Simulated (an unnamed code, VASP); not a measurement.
## SiAsPb: VASP beside the unnamed code

```xyz
6
Lattice="3.6076 0.0000 0.0000 0.0000 3.6076 0.0000 0.0000 0.0000 10.7825" Properties=species:S:1:pos:R:3 pbc="T T T"
Si    0.0000    0.0000    0.0000
Si    1.8038    1.8038    0.0000
As    1.8038    0.0000    5.8420
As    0.0000    1.8038    4.9404
Pb    1.8038    0.0000    2.5649
Pb    0.0000    1.8038    8.2175
```

Alike in both runs: functional PBE; k mesh 5 × 5 × 2; no spin polarisation.

The unnamed code relaxed the structure, and its values are those at the end. VASP's run is a single point on that final structure, the one shown.

```csv
,VASP,unnamed code
version,VASP 6.6.1,unnamed code
potentials or method,"VASP PAW PBE potentials, release 64 (Si, As, Pb_d)",PAW plane waves
plane-wave cutoff (eV),520,420
occupations,"fermi-dirac, width 0.1 eV",fermi-dirac
valence electrons in the cell,46,66
```

The unnamed code gave:

```
gap on the k mesh at the Fermi level (eV) : none
pressure (GPa)                            : 0.0
rms of the force components (eV/Å)        : 0.002
```

Question: Which values does VASP return?

Answer: gap on the k mesh at the Fermi level (eV): none; pressure (GPa): 0.0; rms of the force components (eV/Å): 0.004.

A gap of «none» marks a metal or a gap that the smearing closes. VASP's potentials hold 46 valence electrons a cell and the unnamed code's 66, so a difference there can come from the potentials and not from the codes.

Spin-orbit coupling is off throughout.
